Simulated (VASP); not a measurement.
Crystal: HfO2.

```xyz
12
Lattice="5.1180 0.0000 0.0000 0.0000 5.1857 0.0000 -0.8587 0.0000 5.2139" Properties=species:S:1:pos:R:3 pbc="T T T"
Hf    0.8021    2.3870    3.6914
Hf    3.0279    4.9798    4.1294
Hf    3.4573    2.7987    1.5224
Hf    1.2314    0.2059    1.0845
O    -0.3473    0.8733    4.4146
O     4.1773    3.4661    3.4062
O     4.6066    4.3124    0.7993
O     0.0821    1.7196    1.8076
O     1.4549    3.8473    5.1101
O     2.3751    1.2544    2.7107
O     2.8045    1.3384    0.1038
O     1.8842    3.9313    2.5032
```

| Item | Value |
| --- | --- |
| Program | VASP 6.6.1 |
| Task | relaxation of cell and atoms |
| Functional | RPBE |
| Dispersion | D4 |
| Potentials or basis | VASP PAW PBE potentials, release 64 (Hf_pv, O) |
| Cutoff | 600 eV |
| k mesh | 5 × 5 × 5 |
| Occupations | fermi-dirac, width 0.05 eV |
| Spin | no spin polarisation |

At the start: pressure -0.0 GPa; volume 11.53 Å³/atom.

Question: Where does the relaxation end?

Answer: Over 30 steps the energy falls by 2.7 meV/atom and the volume is 11.48 Å³/atom (-0.5 %); space group P2_1/c (No. 14, to 0.1 Å) before and after.

Step by step:
| step | energy change (eV) | largest force (eV/Å) | pressure (GPa) | volume (Å³) |
| --- | --- | --- | --- | --- |
| 1 | 0.0000 | 0.4690 | -0.02 | 138.38 |
| 2 | -0.0226 | 0.2441 | -0.46 | 138.35 |
| 3 | -0.0235 | 0.1903 | -0.40 | 138.35 |
| 4 | -0.0262 | 0.1697 | 0.70 | 137.79 |
| 5 | -0.0273 | 0.0840 | 0.32 | 137.98 |
| 6 | -0.0291 | 0.0431 | -0.15 | 138.24 |
| 7 | -0.0292 | 0.0369 | -0.25 | 138.30 |
| 8 | -0.0297 | 0.0285 | 0.11 | 138.06 |
| 9 | -0.0298 | 0.0283 | 0.06 | 138.09 |
| 10 | -0.0299 | 0.0217 | 0.03 | 138.13 |
| 11 | -0.0300 | 0.0217 | 0.01 | 138.14 |
| 12 | -0.0301 | 0.0192 | -0.05 | 138.17 |
| 13 | -0.0302 | 0.0162 | -0.12 | 138.21 |
| 14 | -0.0301 | 0.0383 | -0.27 | 138.28 |
| 15 | -0.0302 | 0.0214 | -0.16 | 138.23 |
| 16 | -0.0303 | 0.0205 | -0.14 | 138.21 |
| 17 | -0.0304 | 0.0199 | -0.06 | 138.16 |
| 18 | -0.0305 | 0.0277 | 0.09 | 138.06 |
| 19 | -0.0307 | 0.0254 | 0.08 | 138.06 |
| 20 | -0.0311 | 0.0202 | 0.05 | 138.04 |
| 21 | -0.0316 | 0.0224 | -0.02 | 138.01 |
| 22 | -0.0313 | 0.0535 | -0.16 | 137.94 |
| 23 | -0.0317 | 0.0300 | -0.06 | 137.98 |
| 24 | -0.0319 | 0.0221 | -0.04 | 137.94 |
| 25 | -0.0320 | 0.0193 | -0.02 | 137.89 |
| 26 | -0.0322 | 0.0166 | 0.02 | 137.79 |
| 27 | -0.0323 | 0.0112 | -0.01 | 137.80 |
| 28 | -0.0323 | 0.0133 | -0.04 | 137.80 |
| 29 | -0.0323 | 0.0151 | -0.05 | 137.80 |
| 30 | -0.0323 | 0.0071 | 0.04 | 137.75 |

Final structure:
```
CELL_PARAMETERS angstrom
5.09991 0.00000 0.00405
0.00000 5.19141 0.00000
-0.85155 0.00000 5.20214
ATOMIC_POSITIONS crystal
Hf 0.27638 0.45827 0.70808
Hf 0.72362 0.95827 0.79192
Hf 0.72362 0.54173 0.29192
Hf 0.27638 0.04173 0.20808
O 0.07334 0.15967 0.83791
O 0.92666 0.65967 0.66209
O 0.92666 0.84033 0.16209
O 0.07334 0.34033 0.33791
O 0.44626 0.74163 0.97968
O 0.55374 0.24163 0.52032
O 0.55374 0.25837 0.02032
O 0.44626 0.75837 0.47968
```

Caveat: the PAW data sets were made with another functional, which shifts forces and pressure a little.

Run time: the RPBE+D4 cell relaxation behind this (12 atoms in its input) needed 64 min of wall time on one MPI rank of Intel Xeon 6975P-C (Granite Rapids). The command was `mpirun -np 1 vasp_std > vasp.out`. The host was shared with other jobs, which can slow a run.
